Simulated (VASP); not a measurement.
System: HfSeS, a slab with vacuum.

```
S Hf Se
1.0
     3.70204    0.00000    0.00000
    -1.85102    3.20606    0.00000
     0.00000    0.00000   24.25566
S Hf Se
2 2 2
Cartesian
  0.0000 2.1374 7.5000
  0.0000 2.1374 13.7832
  1.8510 1.0687 8.8743
  1.8510 1.0687 15.1575
  0.0000 0.0000 10.4725
  0.0000 0.0000 16.7557
```

Base run:

```yaml
Program: VASP 6.6.1
Functional: PBEsol
Potentials_or_basis: VASP PAW PBE potentials, release 64 (S, Hf_pv, Se)
Cutoff: 400 eV
k_mesh: 8 × 8 × 1
Occupations: fermi-dirac, width 0.05 eV
Spin: no spin polarisation
```

Its results: band gap on the k mesh 0.77 eV (least direct gap 1.55 eV); largest force 0.103 eV/Å.

The run is repeated on the same cell with these changes: functional from PBEsol to PBE; dipole correction from no to yes. What comes out?

Band gap on the k mesh 0.84 eV (least direct gap 1.62 eV); largest force 0.310 eV/Å.

Caveats: spin-orbit coupling is left out, which moves the levels of the heavy elements; there is no dipole correction, which matters where the two faces differ (at least some runs); semilocal functionals underestimate gaps, and a narrow one can read as zero (at least some runs); the PAW data sets were made with another functional, which shifts forces and pressure a little (at least some runs).

A k mesh can miss the band edges.

Wall times with 6 atoms in the input: PBE single point, 94 s on one MPI rank of Intel Xeon 8481C; PBEsol single point, 4 min on one MPI rank of Intel Xeon (Emerald Rapids). Launch command: `mpirun -np 1 vasp_std > vasp.out`. Each time covers all that its run computed. The hosts were shared with other jobs.
